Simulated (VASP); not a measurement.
# Cd (Cmce) in VASP: further runs

The runs below take Cd through single point, relaxation of cell and atoms, with r2SCAN.

Everything below comes from runs of VASP 6.6.1. Logs are shortened: lines on timing, memory, paths and dates and some standing lists are left out, and cuts for length are marked.

**1. The cell of the first run**

The structure is orthorhombic, space group Cmce (No. 64). Conventional cell: a = 5.152 Å, b = 6.421 Å, c = 5.684 Å, α = 90.00°, β = 90.00°, γ = 90.00°. Within 3.9 Å of Cd (site symmetry m) lie 10 Cd at 2.87 to 3.85 Å.

**2. Single point, r2SCAN**

The input, POSCAR:

```
Cd
1.0
    2.5760206668     -3.2104799712      0.0000000000
    2.5760206668      3.2104799712      0.0000000000
    0.0000000000      0.0000000000      5.6838816357
Cd
4
Direct
    0.2211554312      0.7788445688      0.1242561830
    0.7211554312      0.2788445688      0.3757438170
    0.7788445688      0.2211554312      0.8757438170
    0.2788445688      0.7211554312      0.6242561830
```

The input, INCAR.step1:

```
SYSTEM = Cd
ALGO = Normal
EDIFF = 1E-4
ENCUT = 520
GGA = PE
ISMEAR = 0
LASPH = .True.
LCHARG = .False.
LREAL = .False.
LWAVE = .True.
NBANDS = 32
NELM = 60
PREC = Accurate
SIGMA = 0.1
```

The input, INCAR.step2:

```
SYSTEM = Cd
ALGO = Normal
EDIFF = 1E-6
ENCUT = 520
ISIF = 2
ISMEAR = 0
ISTART = 1
LASPH = .True.
LCHARG = .False.
LMIXTAU = .True.
LREAL = .False.
LWAVE = .False.
METAGGA = R2SCAN
NBANDS = 32
NELM = 60
PREC = Accurate
SIGMA = 0.1
```

The input, KPOINTS:

```
k-points
0
Gamma
  4 4 4
  0 0 0
```

Potentials or basis: VASP PAW PBE potentials, release 64 (Cd).

Run with:

```bash
cat potpaw_PBE.64/Cd/POTCAR > POTCAR
cp INCAR.step1 INCAR
mpirun -np 1 vasp_std > vasp.out
cp INCAR.step2 INCAR
mpirun -np 1 vasp_std > vasp.out
```

OUTCAR:

```text
SYSTEM = Cd
   EDIFF = 1E-6
   ENCUT = 520
   ISIF = 2
   ISMEAR = 0
   ISTART = 1
   LASPH = .True.
   LREAL = .False.
   METAGGA = R2SCAN
   NELM = 60
   PREC = Accurate

 ion  position               nearest neighbor table
   1  0.221  0.779  0.124-   4 2.87   4 2.87   2 2.95   2 2.95   3 2.96   3 2.96   3 3.17   2 3.51
                             2 3.51
   2  0.721  0.279  0.376-   3 2.87   3 2.87   1 2.95   1 2.95   4 2.96   4 2.96   4 3.17   1 3.51
                             1 3.51
   3  0.779  0.221  0.876-   2 2.87   2 2.87   4 2.95   4 2.95   1 2.96   1 2.96   1 3.17   4 3.51
                             4 3.51
   4  0.279  0.721  0.624-   1 2.87   1 2.87   3 2.95   3 2.95   2 2.96   2 2.96   2 3.17   3 3.51
                             3 3.51

  LATTYP: Found a base centered orthorhombic cell.
 ALAT       =     5.1520413336
 B/A-ratio  =     1.2462943378
 C/A-ratio  =     1.1032290441

  Lattice vectors:

 A1 = (   2.5760206668,  -3.2104799712,   0.0000000000)
 A2 = (   2.5760206668,   3.2104799712,   0.0000000000)
 A3 = (   0.0000000000,   0.0000000000,   5.6838816357)

Analysis of symmetry for initial positions (statically):
=====================================================================
 Subroutine PRICEL returns:
 Original cell was already a primitive cell.

 Routine SETGRP: Setting up the symmetry group for a
 base centered orthorhombic supercell.

 Subroutine GETGRP returns: Found  8 space group operations
 (whereof  4 operations were pure point group operations)
 out of a pool of  8 trial point group operations.

The static configuration has the point symmetry C_2h.
 The point group associated with its full space group is D_2h.

Analysis of symmetry for dynamics (positions and initial velocities):
=====================================================================
 Subroutine PRICEL returns:
 Original cell was already a primitive cell.

 Routine SETGRP: Setting up the symmetry group for a
 base centered orthorhombic supercell.

 Subroutine GETGRP returns: Found  8 space group operations
 (whereof  4 operations were pure point group operations)
 out of a pool of  8 trial point group operations.

The dynamic configuration has the point symmetry C_2h.
 The point group associated with its full space group is D_2h.

 Subroutine INISYM returns: Found  8 space group operations
 (whereof  4 operations are pure point group operations),
 and found     1 'primitive' translations

----------------------------------------------------------------------------------------

                                     Primitive cell

  volume of cell :      94.0144

  direct lattice vectors                    reciprocal lattice vectors
     2.576020667 -3.210479971  0.000000000     0.194097822 -0.155739953  0.000000000
     2.576020667  3.210479971  0.000000000     0.194097822  0.155739953  0.000000000
     0.000000000  0.000000000  5.683881636     0.000000000  0.000000000  0.175936106

  length of vectors
     4.116195345  4.116195345  5.683881636     0.248855173  0.248855173  0.175936106

  position of ions in fractional coordinates (direct lattice)
     0.221155431  0.778844569  0.124256183
     0.721155431  0.278844569  0.375743817
     0.778844569  0.221155431  0.875743817
     0.278844569  0.721155431  0.624256183

  ion indices of the primitive-cell ions
   primitive index   ion index
                 1           1
                 2           2
                 3           3
                 4           4

----------------------------------------------------------------------------------------

 KPOINTS: k-points

Automatic generation of k-mesh.
 Grid dimensions read from file:
 generate k-points for:    4    4    4

 Generating k-lattice:

  Cartesian coordinates                     Fractional coordinates (reciprocal lattice)
     0.048524455 -0.038934988  0.000000000     0.250000000  0.000000000  0.000000000
     0.048524455  0.038934988  0.000000000     0.000000000  0.250000000  0.000000000
     0.000000000  0.000000000  0.043984026     0.000000000  0.000000000  0.250000000

  Length of vectors
     0.062213793  0.062213793  0.043984026

  Shift w.r.t. Gamma in fractional coordinates (k-lattice)
     0.000000000  0.000000000  0.000000000

 Subroutine IBZKPT returns following result:
 ===========================================

 Found     21 irreducible k-points:

 Following reciprocal coordinates:
            Coordinates               Weight
  0.000000  0.000000  0.000000      1.000000
  0.250000  0.000000  0.000000      4.000000
  0.500000  0.000000  0.000000      2.000000
  0.250000  0.250000  0.000000      2.000000
  0.500000  0.250000  0.000000      4.000000
 -0.250000  0.250000  0.000000      2.000000
[... 13 lines left out ...]
 -0.250000  0.250000  0.500000      2.000000
  0.500000  0.500000  0.500000      1.000000
   k-points           NKPTS =     21   k-points in BZ     NKDIM =     21   number of bands    NBANDS=     32
   number of dos      NEDOS =    301   number of ions     NIONS =      4
   total plane-waves  NPLWV =  43008
   dimension x,y,z NGX =    32 NGY =   32 NGZ =   42
   dimension x,y,z NGXF=    64 NGYF=   64 NGZF=   84
   ions per type =               4
   NGX,Y,Z   is equivalent  to a cutoff of  12.92, 12.92, 12.28 a.u.
   NGXF,Y,Z  is equivalent  to a cutoff of  25.85, 25.85, 24.57 a.u.
 SYSTEM =  Cd
   PREC   = accura    normal or accurate (medium, high low for compatibility)
   ISTART =      1    job   : 0-new  1-cont  2-samecut
   ICHARG =      0    charge: 1-file 2-atom 10-const
   ISPIN  =      1    spin polarized calculation?
   LNONCOLLINEAR =      F non collinear calculations
   LSORBIT =      F    spin-orbit coupling
   LASPH  =      T    aspherical Exc in radial PAW
   ENCUT  =  520.0 eV  38.22 Ry    6.18 a.u.   7.65  7.65 10.57*2*pi/ulx,y,z
   NELM   =     60;   NELMIN=  2; NELMDL=  0     # of ELM steps
   EDIFF  = 0.1E-05   stopping-criterion for ELM
   LREAL  =      F    real-space projection
   EDIFFG = 0.1E-04   stopping-criterion for IOM
   NSW    =      0    number of steps for IOM
   IBRION =     -1    ionic relax: 0-MD 1-quasi-New 2-CG
   NFREE  =      0    steps in history (QN), initial steepest desc. (CG)
   ISIF   =      2    stress and relaxation
   ISYM   =      2    0-nonsym 1-usesym 2-fastsym
   POTIM  = 0.5000    time-step for ionic-motion
   TEBEG  =    0.0;   TEEND  =   0.0 temperature during run
   PSTRESS=    0.0 pullay stress
   NELECT =      48.0000    total number of electrons
   NUPDOWN=      -1.0000    fix difference up-down
   EMIN   =  10.00;   EMAX   =-10.00  energy-range for DOS
   EFERMI =   0.00;   METHOD = LEGACY
   ISMEAR =     0;   SIGMA  =   0.10  broadening in eV -4-tet -1-fermi 0-gaus
   EFERMI_NEDOS =   21; number of points for ismear=-14 and -15
   IALGO  =     38    algorithm
   IMIX   =      4    mixing-type and parameters
     AMIX     =   0.40;   BMIX     =  1.00
     AMIX_MAG =   1.60;   BMIX_MAG =  1.00
  volume/ion in A,a.u.               =      23.50       158.61
  Fermi-wavevector in a.u.,A,eV,Ry     =   1.308450  2.472612 23.293738  1.712041
  Thomas-Fermi vector in A             =   2.439116
   LORBIT       =      0    0 simple, 1 ext, 2 COOP (PROOUT), +10 PAW based schemes
   METAGGA = R2SCAN    functional components
   LHFCALC =     F    Hartree Fock is set to
   AEXX    =    0.0000 exact exchange contribution
   IVDW    =     0    specifies the selected vdW correction
   LEPSILON=     F    determine dielectric tensor
   LRPA    =     F    only Hartree local field effects (RPA)
 non-spin polarized calculation
 Gauss-broadening in eV      SIGMA  =   0.10
  energy-cutoff  :      520.00
  volume of cell :       94.01
 maximum number of plane-waves:      2546
 NGX is ok and might be reduce to    32

 number of electron      48.0000013 magnetization

 Free energy of the ion-electron system (eV)
  ---------------------------------------------------
  ext. energy  EPLUGINS =         0.00000000
  ---------------------------------------------------
  free energy    TOTEN  =       -80.25896658 eV

  energy without entropy =      -80.25359831  energy(sigma->0) =      -80.25628245

 E-fermi :   2.1994     XC(G=0): -11.2223

 val. band max:        2.1993790325   @ k =   0.5000   0.5000   0.5000
 cond. band min:       2.2803436041   @ k =  -0.2500   0.2500   0.2500
 fundamental gap:      0.0809645715
 Fermi energy:         2.1994330302

 k-point     1 :       0.0000    0.0000    0.0000
  band No.  band energies     occupation
      1      -8.1594      2.00000
      2      -7.8952      2.00000
      3      -7.7372      2.00000
      4      -7.4739      2.00000
      5      -7.4491      2.00000
      6      -7.4384      2.00000
[... 24 lines left out ...]
     31       9.6481      0.00000
     32      10.0188      0.00000

 k-point     2 :       0.2500    0.0000    0.0000
  band No.  band energies     occupation
      1      -8.0637      2.00000
      2      -7.8671      2.00000
      3      -7.8523      2.00000
      4      -7.7479      2.00000
      5      -7.5404      2.00000
      6      -7.5310      2.00000
[... 24 lines left out ...]
     31       9.7110      0.00000
     32      11.4010      0.00000

 k-point     3 :       0.5000    0.0000    0.0000
  band No.  band energies     occupation
      1      -8.0656      2.00000
      2      -8.0656      2.00000
      3      -7.8383      2.00000
      4      -7.8383      2.00000
      5      -7.5862      2.00000
      6      -7.5862      2.00000
[... 24 lines left out ...]
     31      10.2120      0.00000
     32      10.2120      0.00000

 k-point     4 :       0.2500    0.2500    0.0000
  band No.  band energies     occupation
      1      -8.0640      2.00000
      2      -8.0581      2.00000
      3      -7.9028      2.00000
      4      -7.7826      2.00000
      5      -7.5116      2.00000
      6      -7.4650      2.00000
[... 24 lines left out ...]
     31      11.4617      0.00000
     32      12.5489      0.00000

 k-point     5 :       0.5000    0.2500    0.0000
  band No.  band energies     occupation
      1      -8.0013      2.00000
      2      -7.8821      2.00000
      3      -7.8810      2.00000
      4      -7.8204      2.00000
      5      -7.5170      2.00000
      6      -7.4970      2.00000
[... 479 lines left out ...]
     31      11.3510      0.00000
     32      11.3510      0.00000

 k-point    19 :       0.5000    0.2500    0.5000
  band No.  band energies     occupation
      1      -7.7278      2.00000
      2      -7.7278      2.00000
      3      -7.5730      2.00000
      4      -7.5730      2.00000
      5      -7.3864      2.00000
      6      -7.3864      2.00000
[... 24 lines left out ...]
     31      10.4736      0.00000
     32      10.4736      0.00000

 k-point    20 :      -0.2500    0.2500    0.5000
  band No.  band energies     occupation
      1      -7.6215      2.00000
      2      -7.6215      2.00000
      3      -7.5080      2.00000
      4      -7.5080      2.00000
      5      -7.4239      2.00000
      6      -7.4239      2.00000
[... 24 lines left out ...]
     31      11.1199      0.00000
     32      11.1199      0.00000

 k-point    21 :       0.5000    0.5000    0.5000
  band No.  band energies     occupation
      1      -7.5530      2.00000
      2      -7.5530      2.00000
      3      -7.5036      2.00000
      4      -7.5036      2.00000
      5      -7.4274      2.00000
      6      -7.4274      2.00000
[... 24 lines left out ...]
     31      11.5127      0.00000
     32      11.5127      0.00000

------------------------ aborting loop because EDIFF is reached ----------------------------------------

  FORCE on cell =-STRESS in cart. coord.  units (eV):
  Direction    XX          YY          ZZ          XY          YZ          ZX
  --------------------------------------------------------------------------------------
  -------------------------------------------------------------------------------------
  Total        0.2148234      0.0116194      0.3683192      0.0000000      0.0000000      0.0000000
  in kB        3.6609843      0.1980161      6.2768328      0.0000000      0.0000000      0.0000000
  external PRESSURE =       3.3786110 kB  Pullay stress =       0.0000000 kB

 VOLUME and BASIS-vectors are now :
 -----------------------------------------------------------------------------
  energy-cutoff  :      520.00
  volume of cell :       94.01
      direct lattice vectors                 reciprocal lattice vectors
     2.576020667 -3.210479971  0.000000000     0.194097822 -0.155739953  0.000000000
     2.576020667  3.210479971  0.000000000     0.194097822  0.155739953  0.000000000
     0.000000000  0.000000000  5.683881636     0.000000000  0.000000000  0.175936106

 POSITION                                       TOTAL-FORCE (eV/Angst)
 -----------------------------------------------------------------------------------
      2.57602      1.79045      0.70626         0.000000      0.002248      0.000378
      2.57602     -1.42003      2.13568         0.000000      0.002248     -0.000378
      2.57602     -1.79045      4.97762         0.000000     -0.002248     -0.000378
      2.57602      1.42003      3.54820         0.000000     -0.002248      0.000378
 -----------------------------------------------------------------------------------
    total drift:                                0.000000      0.000000      0.000000

  FREE ENERGIE OF THE ION-ELECTRON SYSTEM (eV)
  ---------------------------------------------------
  free  energy   TOTEN  =       -80.2589665808 eV

  energy  without entropy=      -80.2535983118  energy(sigma->0) =      -80.25628245
```

Run time: 90 s. Hardware: 1 thread of AMD EPYC 9R45 (Zen 5), shared host; peak memory 0.19 GiB.

Results:

```
Free energy            : -80.2590 eV
Pressure               : 0.3 GPa
Band gap on the k mesh : zero (bands 24 and 25 overlap by 3.39 eV)
```

Forces in eV/Å, atoms in the order of the input:
```
Cd   0.000  0.002  0.000
Cd   0.000  0.002  0.000
Cd   0.000 -0.002  0.000
Cd   0.000 -0.002  0.000
```

Stress tensor (GPa, compression positive):
```
0.37 0.00 0.00
0.00 0.02 0.00
0.00 0.00 0.63
```

Levels at points of the mesh, in eV from the Fermi level:
```tsv
k point	band 22	band 23	band 24	band 25	band 26	band 27
(0.00, 0.00, 0.00)	-2.73	-2.66	0.54	2.44	2.80	5.87
(0.50, 0.00, 0.00)	-5.72	-1.01	-1.01	1.07	1.07	3.31
(0.50, 0.50, 0.00)	-3.03	-2.02	-0.91	0.35	0.37	3.10
(0.00, 0.00, 0.50)	-7.15	2.55	2.55	3.46	3.46	3.91
(0.50, 0.00, 0.50)	-4.40	-4.20	-4.20	3.94	3.94	5.33
(0.50, 0.50, 0.50)	-3.59	-1.33	-1.33	0.00	0.00	0.14
```

Caveat: the k points lie up to 0.39 Å⁻¹ apart, too coarse for converged energies and pressures of a metal; the PAW data sets were made with another functional, which shifts forces and pressure a little.

(Part 1 of 2 ends here.)

The gap in the log of VASP goes by the Fermi energy; the results here count the filled bands.